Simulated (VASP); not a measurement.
A run of VASP 6.6.1 is set up as follows.

File INCAR:

```
  PREC = Accurate
  ENCUT = 1340
  EDIFF = 1E-6
  ISMEAR = 0
  SIGMA = 0.02
  LREAL = F
  LASPH = T
  NELM = 120
  ALGO = Normal
  ISIF = 2
  LWAVE = F
  LCHARG = F
  GGA = PS
  NBANDS = 28
  GGA_COMPAT = F
```

Contents of KPOINTS:

```
Automatic mesh
0
Gamma
  8 8 8
```

The input POSCAR:

```
BaTiO3
1.0
    3.9701864740      0.0000000000      0.0000000000
    0.0000000000      3.9701864740      0.0000000000
    0.0000000000      0.0000000000      3.9701864740
Ba O Ti
1 3 1
Direct
    0.0000000000      0.0000000000      0.0000000000
    0.5000000000      0.5000000000      0.0000000000
    0.0000000000      0.5000000000      0.5000000000
    0.5000000000      0.0000000000      0.5000000000
    0.5000000000      0.5000000000      0.5000000000
```

Potentials or basis: VASP PAW PBE potentials, release 64 (Ba_sv, O_h, Ti_sv).

Launch:

```console
$ cat potpaw_PBE.64/Ba_sv/POTCAR potpaw_PBE.64/O_h/POTCAR potpaw_PBE.64/Ti_sv/POTCAR > POTCAR
$ mpirun -np 1 vasp_std > vasp.out
```

Task: Predict the pressure.

Result: 1.8 GPa.

Task: Predict the band gap on the k mesh.

Result: 1.75 eV (least direct gap 1.87 eV).

Caveat: the PAW data sets were made with another functional, which shifts forces and pressure a little; spin-orbit coupling is left out, which moves the levels of the heavy elements. A k mesh can miss the band edges.

The PBEsol single point behind this (5 atoms in its input) took 1.7 min on one MPI rank of Intel Xeon 6975P-C (Granite Rapids). The host was shared with other jobs, which can slow a run.
